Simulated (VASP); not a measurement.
# RbCr (P6_3mc) in VASP: single point with PBE

Aim: the single point of RbCr with PBE.

All numbers are computed with VASP 6.6.1; they aren't measurements. Logs are shortened: lines on timing, memory, paths and dates and some standing lists are left out, and cuts for length are marked.

**1. The cell of the first run**

Symmetry: P6_3mc, No. 186, hexagonal system. Conventional cell: a = 4.374 Å, b = 4.374 Å, c = 7.005 Å, α = 90.00°, β = 90.00°, γ = 120.00°. Within 3.5 Å of Rb (site symmetry 3m) lie 4 Cr at 2.66 to 2.68 Å. Within 3.5 Å of Cr (site symmetry 3m) lie 4 Rb at 2.66 to 2.68 Å.

**2. Single point, PBE, collinear spin, ferromagnetic start**

Input file INCAR:

```
SYSTEM = RbCr
ALGO     = Normal         ! electronic algorithm
EDIFF    = 1E-6           ! SCF threshold, eV
ENCUT    = 500            ! plane-wave cutoff, eV
GGA      = PE             ! functional
GGA_COMPAT= .FALSE.      
ISIF     = 2              ! what is computed and relaxed
ISMEAR   = 0              ! smearing method
ISPIN    = 2              ! spin polarisation
LASPH    = .TRUE.         ! aspherical terms in the spheres
LCHARG   = .FALSE.        ! write CHGCAR
LMAXMIX  = 4              ! l up to which the mixer works
LORBIT   = 11             ! projections on sites
LREAL    = .FALSE.        ! projectors in reciprocal space
LWAVE    = .FALSE.        ! write WAVECAR
MAGMOM   = 0 0 3 3        ! initial moments
NBANDS   = 33             ! bands
NELM     = 200            ! most SCF steps
PREC     = Accurate       ! precision mode
SIGMA    = 0.1            ! smearing width, eV
```

Input file KPOINTS:

```
k-points
0
G
  6 6 4
  0 0 0
```

Input file POSCAR:

```
RbCr
1.0
    4.3741222074      0.0000000000      0.0000000000
   -2.1870611037      3.7881009509      0.0000000000
    0.0000000000      0.0000000000      7.0050058725
Rb Cr
2 2
Direct
    0.3333333333      0.6666666667      0.0000000000
    0.6666666667      0.3333333333      0.5000000000
    0.3333333333      0.6666666667      0.3821000000
    0.6666666667      0.3333333333      0.8821000000
```

Potentials or basis: VASP PAW PBE potentials, release 64 (Rb_sv, Cr_pv).

Launch:

```sh
$ cat potpaw_PBE.64/Rb_sv/POTCAR potpaw_PBE.64/Cr_pv/POTCAR > POTCAR
$ mpirun -np 1 vasp_std > vasp.out
```

OUTCAR:

```text
SYSTEM = RbCr
   EDIFF = 1E-6
   ENCUT = 500
   GGA = PE
   ISIF = 2
   ISMEAR = 0
   ISPIN = 2
   LASPH = .TRUE.
   LORBIT = 11
   LREAL = .FALSE.
   NELM = 200
   PREC = Accurate

 ion  position               nearest neighbor table
   1  0.333  0.667  0.000-   4 2.66   4 2.66   4 2.66   3 2.68   2 4.32   2 4.32   2 4.32   2 4.32
                             2 4.32   2 4.32   3 4.33
   2  0.667  0.333  0.500-   3 2.66   3 2.66   3 2.66   4 2.68   1 4.32   1 4.32   1 4.32   1 4.32
                             1 4.32   1 4.32   4 4.33
   3  0.333  0.667  0.382-   2 2.66   2 2.66   2 2.66   1 2.68   1 4.33
   4  0.667  0.333  0.882-   1 2.66   1 2.66   1 2.66   2 2.68   2 4.33

  LATTYP: Found a hexagonal cell.
 ALAT       =     4.3741222074
 C/A-ratio  =     1.6014655148

  Lattice vectors:

 A1 = (   4.3741222074,   0.0000000000,   0.0000000000)
 A2 = (  -2.1870611037,   3.7881009509,   0.0000000000)
 A3 = (   0.0000000000,   0.0000000000,   7.0050058725)

Analysis of symmetry for initial positions (statically):
=====================================================================
 Subroutine PRICEL returns:
 Original cell was already a primitive cell.

 Routine SETGRP: Setting up the symmetry group for a
 hexagonal supercell.

 Subroutine GETGRP returns: Found 12 space group operations
 (whereof  6 operations were pure point group operations)
 out of a pool of 24 trial point group operations.

The static configuration has the point symmetry C_3v.
 The point group associated with its full space group is C_6v.

Analysis of symmetry for dynamics (positions and initial velocities):
=====================================================================
 Subroutine PRICEL returns:
 Original cell was already a primitive cell.

 Routine SETGRP: Setting up the symmetry group for a
 hexagonal supercell.

 Subroutine GETGRP returns: Found 12 space group operations
 (whereof  6 operations were pure point group operations)
 out of a pool of 24 trial point group operations.

The dynamic configuration has the point symmetry C_3v.
 The point group associated with its full space group is C_6v.

Analysis of structural, dynamic, and magnetic symmetry:
=====================================================================
 Subroutine PRICEL returns:
 Original cell was already a primitive cell.

 Routine SETGRP: Setting up the symmetry group for a
 hexagonal supercell.

 Subroutine GETGRP returns: Found 12 space group operations
 (whereof  6 operations were pure point group operations)
 out of a pool of 24 trial point group operations.

The overall configuration has the point symmetry C_3v.
 The point group associated with its full space group is C_6v.

 Subroutine INISYM returns: Found 12 space group operations
 (whereof  6 operations are pure point group operations),
 and found     1 'primitive' translations

----------------------------------------------------------------------------------------

                                     Primitive cell

  volume of cell :     116.0703

  direct lattice vectors                    reciprocal lattice vectors
     4.374122207  0.000000000  0.000000000     0.228617298  0.131992259  0.000000000
    -2.187061104  3.788100951  0.000000000     0.000000000  0.263984517  0.000000000
     0.000000000  0.000000000  7.005005872     0.000000000  0.000000000  0.142755055

  length of vectors
     4.374122207  4.374122207  7.005005872     0.263984517  0.263984517  0.142755055

  position of ions in fractional coordinates (direct lattice)
     0.333333333  0.666666667  0.000000000
     0.666666667  0.333333333  0.500000000
     0.333333333  0.666666667  0.382100000
     0.666666667  0.333333333  0.882100000

  ion indices of the primitive-cell ions
   primitive index   ion index
                 1           1
                 2           2
                 3           3
                 4           4

----------------------------------------------------------------------------------------

 KPOINTS: k-points

Automatic generation of k-mesh.
 Grid dimensions read from file:
 generate k-points for:    6    6    4

 Generating k-lattice:

  Cartesian coordinates                     Fractional coordinates (reciprocal lattice)
     0.038102883  0.021998710  0.000000000     0.166666667 -0.000000000  0.000000000
     0.000000000  0.043997420  0.000000000     0.000000000  0.166666667  0.000000000
     0.000000000  0.000000000  0.035688764     0.000000000  0.000000000  0.250000000

  Length of vectors
     0.043997420  0.043997420  0.035688764

  Shift w.r.t. Gamma in fractional coordinates (k-lattice)
     0.000000000  0.000000000  0.000000000

 Subroutine IBZKPT returns following result:
 ===========================================

 Found     21 irreducible k-points:

 Following reciprocal coordinates:
            Coordinates               Weight
  0.000000  0.000000  0.000000      1.000000
  0.166667 -0.000000  0.000000      6.000000
  0.333333 -0.000000  0.000000      6.000000
  0.500000 -0.000000  0.000000      3.000000
  0.166667  0.166667  0.000000      6.000000
  0.333333  0.166667  0.000000     12.000000
[... 13 lines left out ...]
  0.333333  0.166667  0.500000     12.000000
  0.333333  0.333333  0.500000      2.000000
   k-points           NKPTS =     21   k-points in BZ     NKDIM =     21   number of bands    NBANDS=     33
   number of dos      NEDOS =    301   number of ions     NIONS =      4
   total plane-waves  NPLWV =  55296
   dimension x,y,z NGX =    32 NGY =   32 NGZ =   54
   dimension x,y,z NGXF=    64 NGYF=   64 NGZF=  108
   ions per type =               2   2
   NGX,Y,Z   is equivalent  to a cutoff of  12.16, 12.16, 12.82 a.u.
   NGXF,Y,Z  is equivalent  to a cutoff of  24.32, 24.32, 25.63 a.u.
 SYSTEM =  RbCr
   PREC   = accura    normal or accurate (medium, high low for compatibility)
   ISTART =      0    job   : 0-new  1-cont  2-samecut
   ICHARG =      2    charge: 1-file 2-atom 10-const
   ISPIN  =      2    spin polarized calculation?
   LNONCOLLINEAR =      F non collinear calculations
   LSORBIT =      F    spin-orbit coupling
   LASPH  =      T    aspherical Exc in radial PAW
   ENCUT  =  500.0 eV  36.75 Ry    6.06 a.u.   7.98  7.98 12.77*2*pi/ulx,y,z
   NELM   =    200;   NELMIN=  2; NELMDL= -5     # of ELM steps
   EDIFF  = 0.1E-05   stopping-criterion for ELM
   LREAL  =      F    real-space projection
   EDIFFG = 0.1E-04   stopping-criterion for IOM
   NSW    =      0    number of steps for IOM
   IBRION =     -1    ionic relax: 0-MD 1-quasi-New 2-CG
   NFREE  =      0    steps in history (QN), initial steepest desc. (CG)
   ISIF   =      2    stress and relaxation
   ISYM   =      2    0-nonsym 1-usesym 2-fastsym
   POTIM  = 0.5000    time-step for ionic-motion
   TEBEG  =    0.0;   TEEND  =   0.0 temperature during run
   PSTRESS=    0.0 pullay stress
   NELECT =      42.0000    total number of electrons
   NUPDOWN=      -1.0000    fix difference up-down
   EMIN   =  10.00;   EMAX   =-10.00  energy-range for DOS
   EFERMI =   0.00;   METHOD = LEGACY
   ISMEAR =     0;   SIGMA  =   0.10  broadening in eV -4-tet -1-fermi 0-gaus
   EFERMI_NEDOS =   21; number of points for ismear=-14 and -15
   IALGO  =     38    algorithm
   IMIX   =      4    mixing-type and parameters
     AMIX     =   0.40;   BMIX     =  1.00
     AMIX_MAG =   1.60;   BMIX_MAG =  1.00
  volume/ion in A,a.u.               =      29.02       195.82
  Fermi-wavevector in a.u.,A,eV,Ry     =   1.166588  2.204532 18.516552  1.360928
  Thomas-Fermi vector in A             =   2.303099
   LORBIT       =     11    0 simple, 1 ext, 2 COOP (PROOUT), +10 PAW based schemes
   GGA     = PE    functional components
   LHFCALC =     F    Hartree Fock is set to
   AEXX    =    0.0000 exact exchange contribution
   IVDW    =     0    specifies the selected vdW correction
   LEPSILON=     F    determine dielectric tensor
   LRPA    =     F    only Hartree local field effects (RPA)
 spin polarized calculation
 Gauss-broadening in eV      SIGMA  =   0.10
  energy-cutoff  :      500.00
  volume of cell :      116.07
 maximum number of plane-waves:      2974
 NGX is ok and might be reduce to    32

 number of electron      42.0000006 magnetization       9.5968979

 Free energy of the ion-electron system (eV)
  ---------------------------------------------------
  ext. energy  EPLUGINS =         0.00000000
  ---------------------------------------------------
  free energy    TOTEN  =        -9.97893038 eV

  energy without entropy =       -9.96153324  energy(sigma->0) =       -9.97023181

 E-fermi :   3.2678     XC(G=0):  -8.8350

 val. band max:        3.2651574158   @ k =   0.3333   0.1667   0.2500
 cond. band min:       3.2902156848   @ k =   0.1667   0.1667   0.0000
 fundamental gap:      0.0250582690
 Fermi energy:         3.2677952475

 spin component 1

 k-point     1 :       0.0000    0.0000    0.0000
  band No.  band energies     occupation
      1     -40.9361      1.00000
      2     -40.9361      1.00000
      3     -40.9355      1.00000
      4     -40.9355      1.00000
      5     -40.9264      1.00000
      6     -40.9226      1.00000
[... 745 lines left out ...]
     32       7.9414      0.00000
     33       8.1326      0.00000
 Fermi energy:         3.2677952475

 spin component 2

 k-point     1 :       0.0000    0.0000    0.0000
  band No.  band energies     occupation
      1     -36.9725      1.00000
      2     -36.9725      1.00000
      3     -36.9717      1.00000
      4     -36.9717      1.00000
      5     -36.9714      1.00000
      6     -36.9654      1.00000
[... 745 lines left out ...]
     32       8.8700      0.00000
     33       9.2243      0.00000

------------------------ aborting loop because EDIFF is reached ----------------------------------------

  FORCE on cell =-STRESS in cart. coord.  units (eV):
  Direction    XX          YY          ZZ          XY          YZ          ZX
  --------------------------------------------------------------------------------------
  -------------------------------------------------------------------------------------
  Total        9.8244219      9.8244219      9.3970737      0.0000000      0.0000000      0.0000000
  in kB      135.6115333    135.6115333    129.7126268      0.0000000      0.0000000      0.0000000
  external PRESSURE =     133.6452312 kB  Pullay stress =       0.0000000 kB

 VOLUME and BASIS-vectors are now :
 -----------------------------------------------------------------------------
  energy-cutoff  :      500.00
  volume of cell :      116.07
      direct lattice vectors                 reciprocal lattice vectors
     4.374122207  0.000000000  0.000000000     0.228617298  0.131992259  0.000000000
    -2.187061104  3.788100951  0.000000000     0.000000000  0.263984517  0.000000000
     0.000000000  0.000000000  7.005005872     0.000000000  0.000000000  0.142755055

 POSITION                                       TOTAL-FORCE (eV/Angst)
 -----------------------------------------------------------------------------------
     -0.00000      2.52540      0.00000         0.000000     -0.000000      0.039534
      2.18706      1.26270      3.50250        -0.000000     -0.000000      0.039534
     -0.00000      2.52540      2.67661        -0.000000      0.000000     -0.039534
      2.18706      1.26270      6.17912         0.000000     -0.000000     -0.039534
 -----------------------------------------------------------------------------------
    total drift:                               -0.000001     -0.000000     -0.001718

  FREE ENERGIE OF THE ION-ELECTRON SYSTEM (eV)
  ---------------------------------------------------
  free  energy   TOTEN  =        -9.9789303822 eV

  energy  without entropy=       -9.9615332428  energy(sigma->0) =       -9.97023181

 total charge

# of ion       s       p       d       tot
------------------------------------------
    1        2.000   5.257   0.169   7.426
    2        2.000   5.257   0.169   7.426
    3        0.308   6.050   4.350  10.708
    4        0.308   6.050   4.350  10.708
--------------------------------------------------
tot          4.617  22.613   9.039  36.269

 magnetization (x)

# of ion       s       p       d       tot
------------------------------------------
    1        0.018   0.031   0.069   0.118
    2        0.018   0.031   0.069   0.118
    3        0.170   0.006   3.993   4.168
    4        0.170   0.006   3.993   4.168
--------------------------------------------------
tot          0.376   0.074   8.123   8.573
```

It took 2.2 min on 1 thread of Intel Xeon 8481C, shared host; peak memory 0.32 GiB.

Results:

| Quantity | Value |
| --- | --- |
| Free energy | -9.9789 eV |
| Pressure | 13.4 GPa |
| Largest force | 0.040 eV/Å |
| Net moment | 9.60 μB per cell |
| Site moments | Rb +0.12; Cr +4.17 μB |
| Valence electrons inside the program's atomic spheres | Rb 7.43; Cr 10.71 |

Forces on the atoms (eV/Å):
```
Rb   0.000  0.000  0.040
Rb   0.000  0.000  0.040
Cr   0.000  0.000 -0.040
Cr   0.000  0.000 -0.040
```

Levels at points of the mesh, in eV from the Fermi level:
Spin up:
```tsv
k point	band 22	band 23	band 24	band 25	band 26	band 27	band 28	band 29	band 30	band 31
(0.00, 0.00, 0.00)	-1.49	-1.42	-1.41	-1.18	-1.18	0.97	2.64	2.64	3.00	3.24
(0.50, 0.00, 0.00)	-1.56	-1.51	-1.46	-0.97	0.12	0.70	1.22	2.44	3.28	3.86
(0.00, 0.00, 0.50)	-1.47	-1.37	-1.37	-1.37	-1.37	1.51	1.51	2.82	2.82	2.82
(0.50, 0.00, 0.50)	-1.59	-1.53	-1.53	-0.64	-0.64	0.69	0.69	2.77	2.77	3.69
```
Spin down:
```tsv
k point	band 13	band 14	band 15	band 16	band 17	band 18	band 19	band 20
(0.00, 0.00, 0.00)	-12.53	-12.47	-3.01	-0.21	0.37	0.77	0.77	1.55
(0.50, 0.00, 0.00)	-12.55	-12.54	-0.61	-0.38	-0.13	0.09	0.99	1.03
(0.00, 0.00, 0.50)	-12.54	-12.54	-1.92	-1.92	1.23	1.23	1.23	1.23
(0.50, 0.00, 0.50)	-12.55	-12.55	-0.49	-0.49	0.49	0.49	1.21	1.21
```

Caveat: the cell stands under pressure.
